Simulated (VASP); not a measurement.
# CoSi2 (Fm-3m) in VASP: vibrations by perturbation theory with PBE

Aim: the vibrations by perturbation theory of CoSi2 with PBE.

All numbers are computed with VASP 6.6.1; they aren't measurements. Logs are shortened: lines on timing, memory, paths and dates and some standing lists are left out, and cuts for length are marked.

### Step 1. The cell of the first run

Symmetry: Fm-3m, No. 225, cubic system. The conventional cell has a = 5.362 Å, b = 5.362 Å, c = 5.362 Å, α = 90.00°, β = 90.00°, γ = 90.00°. Within 3.1 Å of Co (site symmetry m-3m) lie 8 Si at 2.32 Å. Within 3.1 Å of Si (site symmetry -43m) lie 4 Co at 2.32 Å and 6 Si at 2.68 Å.

### Step 2. Vibrations by perturbation theory, PBE

Input file INCAR:

```
SYSTEM = CoSi2
  PREC = Accurate
  ENCUT = 520
  EDIFF = 1E-8
  ISMEAR = -1
  SIGMA = 0.15
  LREAL = .FALSE.
  LASPH = .TRUE.
  NELM = 100
  ALGO = Normal
  ISIF = 2
  LWAVE = .FALSE.
  LCHARG = .FALSE.
  GGA = PE
  NBANDS = 16
  IBRION = 8
  NSW = 1
```

Input file KPOINTS:

```
Automatic mesh
0
G
  14 14 14
  0 0 0
```

Input file POSCAR:

```
CoSi2
1.0
    0.0000000000      2.6810013223      2.6810013223
    2.6810013223      0.0000000000      2.6810013223
    2.6810013223      2.6810013223      0.0000000000
Co Si
1 2
Direct
    0.0000000000      0.0000000000      0.0000000000
    0.2500000000      0.2500000000      0.2500000000
    0.7500000000      0.7500000000      0.7500000000
```

Potentials or basis: VASP PAW PBE potentials, release 64 (Co, Si).

Command:

```
$ cat potpaw_PBE.64/Co/POTCAR potpaw_PBE.64/Si/POTCAR > POTCAR
$ mpirun -np 1 vasp_std > vasp.out
```

OUTCAR:

```text
SYSTEM = CoSi2
   PREC = Accurate
   ENCUT = 520
   EDIFF = 1E-8
   ISMEAR = -1
   LREAL = .FALSE.
   LASPH = .TRUE.
   NELM = 100
   ISIF = 2
   GGA = PE
   IBRION = 8
   NSW = 1

 ion  position               nearest neighbor table
   1  0.000  0.000  0.000-   3 2.32   3 2.32   3 2.32   2 2.32   3 2.32   2 2.32   2 2.32   2 2.32

   2  0.250  0.250  0.250-   1 2.32   1 2.32   1 2.32   1 2.32   3 2.68   3 2.68   3 2.68   3 2.68
                             3 2.68   3 2.68
   3  0.750  0.750  0.750-   1 2.32   1 2.32   1 2.32   1 2.32   2 2.68   2 2.68   2 2.68   2 2.68
                             2 2.68   2 2.68

  LATTYP: Found a face centered cubic cell.
 ALAT       =     5.3620026446

  Lattice vectors:

 A1 = (   0.0000000000,   2.6810013223,   2.6810013223)
 A2 = (   2.6810013223,   0.0000000000,   2.6810013223)
 A3 = (   2.6810013223,   2.6810013223,   0.0000000000)

Analysis of symmetry for initial positions (statically):
=====================================================================
 Subroutine PRICEL returns:
 Original cell was already a primitive cell.

 Routine SETGRP: Setting up the symmetry group for a
 face centered cubic supercell.

 Subroutine GETGRP returns: Found 48 space group operations
 (whereof 48 operations were pure point group operations)
 out of a pool of 48 trial point group operations.

The static configuration has the point symmetry O_h .

Analysis of symmetry for dynamics (positions and initial velocities):
=====================================================================
 Subroutine PRICEL returns:
 Original cell was already a primitive cell.

 Routine SETGRP: Setting up the symmetry group for a
 face centered cubic supercell.

 Subroutine GETGRP returns: Found 48 space group operations
 (whereof 48 operations were pure point group operations)
 out of a pool of 48 trial point group operations.

The dynamic configuration has the point symmetry O_h .

 Subroutine INISYM returns: Found 48 space group operations
 (whereof 48 operations are pure point group operations),
 and found     1 'primitive' translations

----------------------------------------------------------------------------------------

                                     Primitive cell

  volume of cell :      38.5408

  direct lattice vectors                    reciprocal lattice vectors
     0.000000000  2.681001322  2.681001322    -0.186497484  0.186497484  0.186497484
     2.681001322  0.000000000  2.681001322     0.186497484 -0.186497484  0.186497484
     2.681001322  2.681001322  0.000000000     0.186497484  0.186497484 -0.186497484

  length of vectors
     3.791508431  3.791508431  3.791508431     0.323023117  0.323023117  0.323023117

  position of ions in fractional coordinates (direct lattice)
     0.000000000  0.000000000  0.000000000
     0.250000000  0.250000000  0.250000000
     0.750000000  0.750000000  0.750000000

  ion indices of the primitive-cell ions
   primitive index   ion index
                 1           1
                 2           2
                 3           3

----------------------------------------------------------------------------------------

 KPOINTS: Automatic mesh

Automatic generation of k-mesh.
 Grid dimensions read from file:
[... 98 lines left out ...]
  volume of cell :       38.54
 maximum number of plane-waves:      1056
   NGX = 15   NGY = 15   NGZ = 15

--------------------------------------- Ionic step        1  -------------------------------------------

 number of electron      16.9999994 magnetization

 Free energy of the ion-electron system (eV)
  ---------------------------------------------------
  ext. energy  EPLUGINS =         0.00000000
  ---------------------------------------------------
  free energy    TOTEN  =       -19.33432135 eV

  energy without entropy =      -19.25204159  energy(sigma->0) =      -19.29318147

 E-fermi :  10.0743     XC(G=0): -11.7310

 val. band max:       10.0528116332   @ k =   0.4286   0.2143   0.0714
 cond. band min:      10.0757184177   @ k =   0.3571   0.0714   0.0000
 fundamental gap:      0.0229067845
 Fermi energy:        10.0743307275

 k-point     1 :       0.0000    0.0000    0.0000
  band No.  band energies     occupation
      1      -3.0506      2.00000
      2       5.9827      2.00000
      3       5.9827      2.00000
      4       5.9827      2.00000
      5       8.1462      1.99999
      6       8.1462      1.99999
[... 433 lines left out ...]
      3       6.1188      2.00000
      4       6.1940      2.00000
      5       7.3249      2.00000
      6       8.3218      1.99998
[... 8 lines left out ...]
     15      18.3649      0.00000
     16      18.6138      0.00000

 [... further k-points ...]

------------------------ aborting loop because EDIFF is reached ----------------------------------------

  FORCE on cell =-STRESS in cart. coord.  units (eV):
  Direction    XX          YY          ZZ          XY          YZ          ZX
  --------------------------------------------------------------------------------------
  -------------------------------------------------------------------------------------
  Total       -0.0347994     -0.0347994     -0.0347994      0.0000000     -0.0000000     -0.0000000
  in kB       -1.4466433     -1.4466433     -1.4466433      0.0000000     -0.0000000     -0.0000000
  external PRESSURE =      -1.4466433 kB  Pullay stress =       0.0000000 kB

 VOLUME and BASIS-vectors are now :
 -----------------------------------------------------------------------------
  energy-cutoff  :      520.00
  volume of cell :       38.54
      direct lattice vectors                 reciprocal lattice vectors
     0.000000000  2.681001322  2.681001322    -0.186497484  0.186497484  0.186497484
     2.681001322  0.000000000  2.681001322     0.186497484 -0.186497484  0.186497484
     2.681001322  2.681001322  0.000000000     0.186497484  0.186497484 -0.186497484

 POSITION                                       TOTAL-FORCE (eV/Angst)
 -----------------------------------------------------------------------------------
      0.00000      0.00000      0.00000         0.000000     -0.000000      0.000000
      1.34050      1.34050      1.34050         0.000000      0.000000      0.000000
      4.02150      4.02150      4.02150        -0.000000     -0.000000     -0.000000
 -----------------------------------------------------------------------------------
    total drift:                               -0.000000     -0.000000      0.000000

  FREE ENERGIE OF THE ION-ELECTRON SYSTEM (eV)
  ---------------------------------------------------
  free  energy   TOTEN  =       -19.3343213504 eV

  energy  without entropy=      -19.2520415931  energy(sigma->0) =      -19.29318147

[... ionic steps 2 to 3 ...]

--------------------------------------- Ionic step        4  -------------------------------------------

------------------------ aborting loop because EDIFF is reached ----------------------------------------

[... ionic steps 5 to 6 ...]

--------------------------------------- Ionic step        7  -------------------------------------------

 Free energy of the ion-electron system (eV)
  ---------------------------------------------------
  ---------------------------------------------------
  free energy    TOTEN  =        -0.01832887 eV

  energy without entropy =       -0.01832887

------------------------ aborting loop because EDIFF is reached ----------------------------------------

 INTERNAL STRAIN TENSOR  FOR ION    2  DIRECTION 1   (eV/Angst):
 -----------------------------------------------------------------------------
     0.00654 -0.00000  0.00000
     0.00000 -0.00237 -8.74994
     0.00000 -8.74994 -0.00237

 INTERNAL STRAIN TENSOR FOR ION    3 for displacements in x,y,z  (eV/Angst):
          X           Y           Z          XY          YZ          ZX
  --------------------------------------------------------------------------------
  x    -0.00000     0.00000     0.00000    -0.00000     8.74994     0.00000
  y     0.00000    -0.00000     0.00000    -0.00000    -0.00000     8.74994
  z     0.00000     0.00000    -0.00000     8.74994     0.00000    -0.00000

 SECOND DERIVATIVES (NOT SYMMETRIZED)
 ------------------------------------
               1X          1Y          1Z          2X          2Y          2Z          3X          3Y          3Z
  1X   -11.493065    0.000000    0.000000    5.746532    0.000000    0.000000    5.746532    0.000000    0.000000
  1Y     0.000000  -11.493065    0.000000    0.000000    5.746532    0.000000    0.000000    5.746532    0.000000
  1Z     0.000000    0.000000  -11.493065    0.000000    0.000000    5.746532    0.000000    0.000000    5.746532
  2X     5.765001    0.000000    0.000000   -8.309557    0.000000    0.000000    2.544556    0.000000    0.000000
  2Y     0.000000    5.765001    0.000000    0.000000   -8.309557    0.000000    0.000000    2.544556    0.000000
  2Z     0.000000    0.000000    5.765001    0.000000    0.000000   -8.309557    0.000000    0.000000    2.544556
  3X     5.765001    0.000000    0.000000    2.544556    0.000000    0.000000   -8.309557    0.000000    0.000000
  3Y     0.000000    5.765001    0.000000    0.000000    2.544556    0.000000    0.000000   -8.309557    0.000000
  3Z     0.000000    0.000000    5.765001    0.000000    0.000000    2.544556    0.000000    0.000000   -8.309557

 Eigenvectors and eigenvalues of the dynamical matrix
 ----------------------------------------------------

   1 f  =    9.890942 THz    62.146620 2PiTHz  329.926306 cm-1    40.905630 meV
             X         Y         Z           dx          dy          dz
      0.000000  0.000000  0.000000    -0.083588    0.688983   -0.074244
      1.340501  1.340501  1.340501     0.060639   -0.499824    0.053860
      4.021502  4.021502  4.021502     0.060639   -0.499824    0.053860
[... 43 lines left out ...]
   9 f/i=    0.007932 THz     0.049836 2PiTHz    0.264570 cm-1     0.032802 meV
             X         Y         Z           dx          dy          dz
      0.000000  0.000000  0.000000    -0.012310   -0.062875    0.713231
      1.340501  1.340501  1.340501    -0.008484   -0.043335    0.491577
      4.021502  4.021502  4.021502    -0.008484   -0.043335    0.491577

--------------------------------------------------------------------------------------------------------

 ELASTIC MODULI CONTR FROM IONIC RELAXATION (kBar)
 Direction    XX          YY          ZZ          XY          YZ          ZX
 --------------------------------------------------------------------------------
 XX          -0.0000     -0.0000      0.0000     -0.0000      0.0000      0.0000
 YY          -0.0000     -0.0000     -0.0000      0.0000      0.0000      0.0000
 ZZ           0.0000     -0.0000     -0.0000      0.0000     -0.0000      0.0000
 XY          -0.0000      0.0000      0.0000   -586.4558      0.0000     -0.0000
 YZ           0.0000      0.0000     -0.0000      0.0000   -586.4558     -0.0000
 ZX           0.0000      0.0000      0.0000     -0.0000     -0.0000   -586.4558
 --------------------------------------------------------------------------------
```

Run time: 16 min. Hardware: 1 thread of Intel Xeon 8259CL, shared host; peak memory 0.62 GiB.

What came out:

* Highest phonon frequency at Γ: 330 cm⁻¹

Phonon frequencies in cm⁻¹ (negative: imaginary):
| q point | frequencies |
| --- | --- |
| (0.000, 0.000, 0.000) | 0 0 0 324 324 324 330 330 330 |

Caveat: the run has no spin polarisation.
